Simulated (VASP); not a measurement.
# Be (P6_3/mmc) in VASP: further runs

Runs on Be. Level: PBEsol. Tasks: relaxation of cell and atoms.

All numbers are computed with VASP 6.6.1; they aren't measurements. Logs are shortened: lines on timing, memory, paths and dates and some standing lists are left out, and cuts for length are marked.

### Step 1. The cell of the first run

Symmetry: P6_3/mmc, No. 194, hexagonal system. The conventional cell has a = 2.257 Å, b = 2.257 Å, c = 3.554 Å, α = 90.00°, β = 90.00°, γ = 120.00°. Within 2.9 Å of Be (site symmetry -6m2) lie 12 Be at 2.20 to 2.26 Å.

### Step 2. Relaxation of cell and atoms, PBEsol, target pressure 2 GPa, at which the enthalpy is minimised

INCAR reads:

```
PREC = Accurate
ENCUT = 600
EDIFF = 1E-6
ISMEAR = -1
SIGMA = 0.1
LREAL = False
LASPH = True
NELM = 80
ALGO = Normal
ISIF = 3
LWAVE = False
LCHARG = False
GGA = PS
IBRION = 2
NSW = 100
EDIFFG = -0.002
PSTRESS = 20.0
```

KPOINTS reads:

```
Automatic mesh
0
Gamma
  24 24 14
```

POSCAR reads:

```
Be
1.0
    2.2567956629      0.0000000000      0.0000000000
   -1.1283978314      1.9544423752      0.0000000000
    0.0000000000      0.0000000000      3.5543541683
Be
2
Direct
    0.3333333333      0.6666666667      0.2500000000
    0.6666666667      0.3333333333      0.7500000000
```

Potentials or basis: VASP PAW PBE potentials, release 64 (Be).

The run is started by

```
cat potpaw_PBE.64/Be/POTCAR > POTCAR
mpirun -np 1 vasp_std > vasp.out
```

OUTCAR:

```text
PREC = Accurate
   ENCUT = 600
   EDIFF = 1E-6
   ISMEAR = -1
   LREAL = False
   LASPH = True
   NELM = 80
   ISIF = 3
   GGA = PS
   IBRION = 2
   NSW = 100
   EDIFFG = -0.002
   PSTRESS = 20.0

 ion  position               nearest neighbor table
   1  0.333  0.667  0.250-   2 2.20   2 2.20   2 2.20   2 2.20   2 2.20   2 2.20
   2  0.667  0.333  0.750-   1 2.20   1 2.20   1 2.20   1 2.20   1 2.20   1 2.20

  LATTYP: Found a hexagonal cell.
 ALAT       =     2.2567956629
 C/A-ratio  =     1.5749561322

  Lattice vectors:

 A1 = (   2.2567956629,   0.0000000000,   0.0000000000)
 A2 = (  -1.1283978314,   1.9544423752,   0.0000000000)
 A3 = (   0.0000000000,   0.0000000000,   3.5543541683)

Analysis of symmetry for initial positions (statically):
=====================================================================
 Subroutine PRICEL returns:
 Original cell was already a primitive cell.

 Routine SETGRP: Setting up the symmetry group for a
 hexagonal supercell.

 Subroutine GETGRP returns: Found 24 space group operations
 (whereof 12 operations were pure point group operations)
 out of a pool of 24 trial point group operations.

The static configuration has the point symmetry D_3d.
 The point group associated with its full space group is D_6h.

Analysis of symmetry for dynamics (positions and initial velocities):
=====================================================================
 Subroutine PRICEL returns:
 Original cell was already a primitive cell.

 Routine SETGRP: Setting up the symmetry group for a
 hexagonal supercell.

 Subroutine GETGRP returns: Found 24 space group operations
 (whereof 12 operations were pure point group operations)
 out of a pool of 24 trial point group operations.

The dynamic configuration has the point symmetry D_3d.
 The point group associated with its full space group is D_6h.

 Subroutine INISYM returns: Found 24 space group operations
 (whereof 12 operations are pure point group operations),
 and found     1 'primitive' translations

----------------------------------------------------------------------------------------

                                     Primitive cell

  volume of cell :      15.6775

  direct lattice vectors                    reciprocal lattice vectors
     2.256795663  0.000000000  0.000000000     0.443106133  0.255827445  0.000000000
    -1.128397831  1.954442375  0.000000000     0.000000000  0.511654891  0.000000000
     0.000000000  0.000000000  3.554354168     0.000000000  0.000000000  0.281345064

  length of vectors
     2.256795663  2.256795663  3.554354168     0.511654891  0.511654891  0.281345064

  position of ions in fractional coordinates (direct lattice)
     0.333333333  0.666666667  0.250000000
     0.666666667  0.333333333  0.750000000

  ion indices of the primitive-cell ions
   primitive index   ion index
                 1           1
                 2           2

----------------------------------------------------------------------------------------

 KPOINTS: Automatic mesh

Automatic generation of k-mesh.
 Grid dimensions read from file:
 generate k-points for:   24   24   14

 Generating k-lattice:

  Cartesian coordinates                     Fractional coordinates (reciprocal lattice)
     0.018462756  0.010659477  0.000000000     0.041666667  0.000000000  0.000000000
     0.000000000  0.021318954  0.000000000     0.000000000  0.041666667  0.000000000
     0.000000000  0.000000000  0.020096076     0.000000000  0.000000000  0.071428571

  Length of vectors
     0.021318954  0.021318954  0.020096076

  Shift w.r.t. Gamma in fractional coordinates (k-lattice)
     0.000000000  0.000000000  0.000000000

 Subroutine IBZKPT returns following result:
 ===========================================

 Found    488 irreducible k-points:

 Following reciprocal coordinates:
            Coordinates               Weight
  0.000000  0.000000  0.000000      1.000000
  0.041667 -0.000000  0.000000      6.000000
  0.083333  0.000000  0.000000      6.000000
  0.125000  0.000000  0.000000      6.000000
  0.166667  0.000000  0.000000      6.000000
  0.208333  0.000000  0.000000      6.000000
[... 16 lines left out ...]
  0.416667  0.041667  0.000000     12.000000
  0.458333  0.041667  0.000000     12.000000
 [... further k-points ...]
   k-points           NKPTS =    488   k-points in BZ     NKDIM =    488   number of bands    NBANDS=      6
   number of dos      NEDOS =    301   number of ions     NIONS =      2
   total plane-waves  NPLWV =   9072
   dimension x,y,z NGX =    18 NGY =   18 NGZ =   28
   dimension x,y,z NGXF=    36 NGYF=   36 NGZF=   56
   ions per type =               2
   NGX,Y,Z   is equivalent  to a cutoff of  13.26, 13.26, 13.10 a.u.
   NGXF,Y,Z  is equivalent  to a cutoff of  26.52, 26.52, 26.19 a.u.
 SYSTEM =  unknown system
   PREC   = accura    normal or accurate (medium, high low for compatibility)
   ISTART =      0    job   : 0-new  1-cont  2-samecut
   ICHARG =      2    charge: 1-file 2-atom 10-const
   ISPIN  =      1    spin polarized calculation?
   LNONCOLLINEAR =      F non collinear calculations
   LSORBIT =      F    spin-orbit coupling
   LASPH  =      T    aspherical Exc in radial PAW
   ENCUT  =  600.0 eV  44.10 Ry    6.64 a.u.   4.51  4.51  7.10*2*pi/ulx,y,z
   NELM   =     80;   NELMIN=  2; NELMDL= -5     # of ELM steps
   EDIFF  = 0.1E-05   stopping-criterion for ELM
   LREAL  =      F    real-space projection
   EDIFFG = -.2E-02   stopping-criterion for IOM
   NSW    =    100    number of steps for IOM
   IBRION =      2    ionic relax: 0-MD 1-quasi-New 2-CG
   NFREE  =      1    steps in history (QN), initial steepest desc. (CG)
   ISIF   =      3    stress and relaxation
   ISYM   =      2    0-nonsym 1-usesym 2-fastsym
   POTIM  = 0.5000    time-step for ionic-motion
   TEBEG  =    0.0;   TEEND  =   0.0 temperature during run
   PSTRESS=   20.0 pullay stress
   NELECT =       4.0000    total number of electrons
   NUPDOWN=      -1.0000    fix difference up-down
   EMIN   =  10.00;   EMAX   =-10.00  energy-range for DOS
   EFERMI =   0.00;   METHOD = LEGACY
   ISMEAR =    -1;   SIGMA  =   0.10  broadening in eV -4-tet -1-fermi 0-gaus
   EFERMI_NEDOS =   21; number of points for ismear=-14 and -15
   IALGO  =     38    algorithm
   IMIX   =      4    mixing-type and parameters
     AMIX     =   0.40;   BMIX     =  1.00
     AMIX_MAG =   1.60;   BMIX_MAG =  1.00
  volume/ion in A,a.u.               =       7.84        52.90
  Fermi-wavevector in a.u.,A,eV,Ry     =   1.038332  1.962163 14.668894  1.078133
  Thomas-Fermi vector in A             =   2.172811
   LORBIT       =      0    0 simple, 1 ext, 2 COOP (PROOUT), +10 PAW based schemes
   GGA     = PS    functional components
   LHFCALC =     F    Hartree Fock is set to
   AEXX    =    0.0000 exact exchange contribution
   IVDW    =     0    specifies the selected vdW correction
   LEPSILON=     F    determine dielectric tensor
   LRPA    =     F    only Hartree local field effects (RPA)
 conjugate gradient relaxation of ions
 non-spin polarized calculation
  energy-cutoff  :      600.00
  volume of cell :       15.68
 maximum number of plane-waves:       541
 NGX is ok and might be reduce to    18

--------------------------------------- Ionic step        1  -------------------------------------------

 number of electron       4.0000000 magnetization

 Free energy of the ion-electron system (eV)
  ---------------------------------------------------
  ext. energy  EPLUGINS =         0.00000000
  ---------------------------------------------------
  free energy    TOTEN  =        -7.99755808 eV

  energy without entropy =       -7.99201485  energy(sigma->0) =       -7.99478646

------------------------ aborting loop because EDIFF is reached ----------------------------------------

  FORCE on cell =-STRESS in cart. coord.  units (eV):
  Direction    XX          YY          ZZ          XY          YZ          ZX
  --------------------------------------------------------------------------------------
  -------------------------------------------------------------------------------------
  Total        0.0335398      0.0335398      0.0406040      0.0000000      0.0000000      0.0000000
  in kB        3.4276452      3.4276452      4.1495723      0.0000000      0.0000000      0.0000000
  external PRESSURE =     -16.3317124 kB  Pullay stress =      20.0000000 kB
[... 175 lines left out ...]
  enthalpy is  TOTEN    =        -7.8028946663 eV   P V=        0.1931578016

--------------------------------------- Ionic step        6  -------------------------------------------

 number of electron       4.0000000 magnetization

 Free energy of the ion-electron system (eV)
  ---------------------------------------------------
  ext. energy  EPLUGINS =         0.00000000
  ---------------------------------------------------
  free energy    TOTEN  =        -7.99605143 eV

  energy without entropy =       -7.99053279  energy(sigma->0) =       -7.99329211

 E-fermi :   7.1784     XC(G=0): -10.6793

 val. band max:        7.1484609392   @ k =   0.2917   0.2917   0.0000
 cond. band min:       7.2023056844   @ k =   0.2917   0.2500   0.0000
 fundamental gap:      0.0538447452
 Fermi energy:         7.1783810542

 k-point     1 :       0.0000    0.0000    0.0000
  band No.  band energies     occupation
      1      -4.2688      2.00000
      2       2.6456      2.00000
      3       8.3770      0.00001
      4      23.4816      0.00000
      5      23.4816      0.00000
      6      26.3654      0.00000

 k-point     2 :       0.0417   -0.0000    0.0000
  band No.  band energies     occupation
      1      -4.2187      2.00000
      2       2.7122      2.00000
      3       8.3907      0.00001
      4      23.0452      0.00000
      5      23.1370      0.00000
      6      26.3754      0.00000
[... 190 lines left out ...]
 k-point    24 :       0.4583    0.0417    0.0000
  band No.  band energies     occupation
      1       1.9817      2.00000
      2       4.2523      2.00000
      3      10.7301      0.00000
      4      14.0027      0.00000
      5      14.0245      0.00000
      6      15.7318      0.00000

 [... further k-points ...]

------------------------ aborting loop because EDIFF is reached ----------------------------------------

  FORCE on cell =-STRESS in cart. coord.  units (eV):
  Direction    XX          YY          ZZ          XY          YZ          ZX
  --------------------------------------------------------------------------------------
  -------------------------------------------------------------------------------------
  Total        0.1961556      0.1961556      0.1960801      0.0000000      0.0000000      0.0000000
  in kB       20.3105113     20.3105113     20.3026932      0.0000000      0.0000000      0.0000000
  external PRESSURE =       0.3079052 kB  Pullay stress =      20.0000000 kB
[... 17 lines left out ...]
  FREE ENERGIE OF THE ION-ELECTRON SYSTEM (eV)
  ---------------------------------------------------
  free  energy   TOTEN  =        -7.9960514286 eV

  energy  without entropy=       -7.9905327930  energy(sigma->0) =       -7.99329211

  enthalpy is  TOTEN    =        -7.8028946511 eV   P V=        0.1931567775

 reached required accuracy - stopping structural energy minimisation
```

It took 34 s on 1 thread of Intel Xeon 6975P-C (Granite Rapids), shared host; peak memory 0.16 GiB.

Results:

| Item | Value |
| --- | --- |
| Free energy | -7.9961 eV |
| Relaxed volume | 7.74 Å³/atom |
| Relaxed cell | a = 2.246 Å, b = 2.246 Å, c = 3.541 Å, α = 90.00°, β = 90.00°, γ = 120.00° |
| Space group after relaxing (to 0.1 Å) | P6_3/mmc (No. 194) |
| Energy change on relaxing (the run minimises the enthalpy) | +0.8 meV/atom |
| Ionic steps | 6 |
| Pressure after relaxing | 2.0 GPa |
| Band gap on the k mesh | zero (bands 2 and 3 overlap by 2.07 eV) |

Step by step:
| step | energy change (eV) | largest force (eV/Å) | pressure (GPa) | volume (Å³) |
| --- | --- | --- | --- | --- |
| 1 | 0.0000 | 0.0000 | 0.37 | 15.68 |
| 2 | 0.0012 | 0.0000 | 1.84 | 15.50 |
| 3 | 0.0015 | 0.0000 | 2.00 | 15.48 |
| 4 | 0.0015 | 0.0000 | 2.03 | 15.47 |
| 5 | 0.0015 | 0.0000 | 2.03 | 15.47 |
| 6 | 0.0015 | 0.0000 | 2.03 | 15.47 |

Final structure:
```
Be
1.0
     2.24636    0.00000    0.00000
    -1.12318    1.94540    0.00000
     0.00000    0.00000    3.54081
Be
2
Direct
  0.33333 0.66667 0.25000
  0.66667 0.33333 0.75000
```

Caveat: the cell is relaxed towards a set pressure, so the run minimises the enthalpy, not the energy; the PAW data sets were made with another functional, which shifts forces and pressure a little.

### Step 3. Relaxation of cell and atoms, PBEsol, target pressure 4 GPa, at which the enthalpy is minimised

INCAR reads:

```
PREC     = Accurate       # precision mode
ENCUT    = 600            # plane-wave cutoff, eV
EDIFF    = 1E-6           # SCF threshold, eV
ISMEAR   = -1             # smearing method
SIGMA    = 0.1            # smearing width, eV
LREAL    = F              # projectors in reciprocal space
LASPH    = T              # aspherical terms in the spheres
NELM     = 60             # most SCF steps
ALGO     = Normal         # electronic algorithm
ISIF     = 3              # what is computed and relaxed
LWAVE    = F              # write WAVECAR
LCHARG   = F              # write CHGCAR
GGA      = PS             # functional
IBRION   = 2              # ionic algorithm
NSW      = 100            # ionic steps
EDIFFG   = -0.002         # ionic threshold
PSTRESS  = 40.0
```

KPOINTS reads:

```
regular mesh
0
Gamma
  24 24 14
```

POSCAR is that of step 2.

Potentials or basis: VASP PAW PBE potentials, release 64 (Be).

The run is started by

```
cat potpaw_PBE.64/Be/POTCAR > POTCAR
mpirun -np 1 vasp_std > vasp.out
```

Wall time 50 s (1 thread of Intel Xeon 6975P-C (Granite Rapids), shared host); peak memory 0.17 GiB.

The run converged. Its results:

```yaml
Free_energy: -7.9918 eV
Relaxed_volume: 7.62 Å³/atom
Relaxed_cell: a = 2.235 Å, b = 2.235 Å, c = 3.525 Å, α = 90.00°, β = 90.00°, γ = 120.00°
Space_group_after_relaxing_to_0.1_Å: P6_3/mmc (No. 194)
Energy_change_on_relaxing_the_run_minimises_the_enthalpy: +2.9 meV/atom
Ionic_steps: 7
Pressure_after_relaxing: 4.0 GPa
Band_gap_on_the_k_mesh: zero (bands 2 and 3 overlap by 2.09 eV)
```

Step by step:
```tsv
step	energy change (eV)	largest force (eV/Å)	pressure (GPa)	volume (Å³)
1	0.0000	0.0000	0.37	15.68
2	0.0050	0.0000	3.74	15.28
3	0.0057	0.0000	4.00	15.25
4	0.0059	0.0000	4.07	15.24
5	0.0060	0.0000	4.07	15.24
6	0.0060	0.0000	4.07	15.24
7	0.0058	0.0000	4.00	15.25
```

Final structure:
```
Be
1.0
     2.23479    0.00000    0.00000
    -1.11739    1.93538    0.00000
     0.00000    0.00000    3.52503
Be
2
Direct
  0.33333 0.66667 0.25000
  0.66667 0.33333 0.75000
```

Levels at points of the mesh, in eV from the Fermi level:
| k point | band 1 | band 2 | band 3 | band 4 | band 5 | band 6 |
| --- | --- | --- | --- | --- | --- | --- |
| (0.00, 0.00, 0.00) | -11.53 | -4.59 | 1.24 | 16.51 | 16.51 | 19.42 |
| (0.50, 0.00, 0.00) | -5.14 | -3.14 | 3.72 | 6.62 | 6.99 | 9.70 |
| (0.00, 0.00, 0.50) | -9.35 | -9.35 | 10.98 | 10.98 | 18.20 | 18.20 |
| (0.50, 0.00, 0.50) | -3.73 | -3.73 | 1.72 | 1.72 | 12.38 | 12.38 |

Caveat: the cell is relaxed towards a set pressure, so the run minimises the enthalpy, not the energy; the PAW data sets were made with another functional, which shifts forces and pressure a little.

The gap in the log of VASP goes by the Fermi energy; the results here count the filled bands.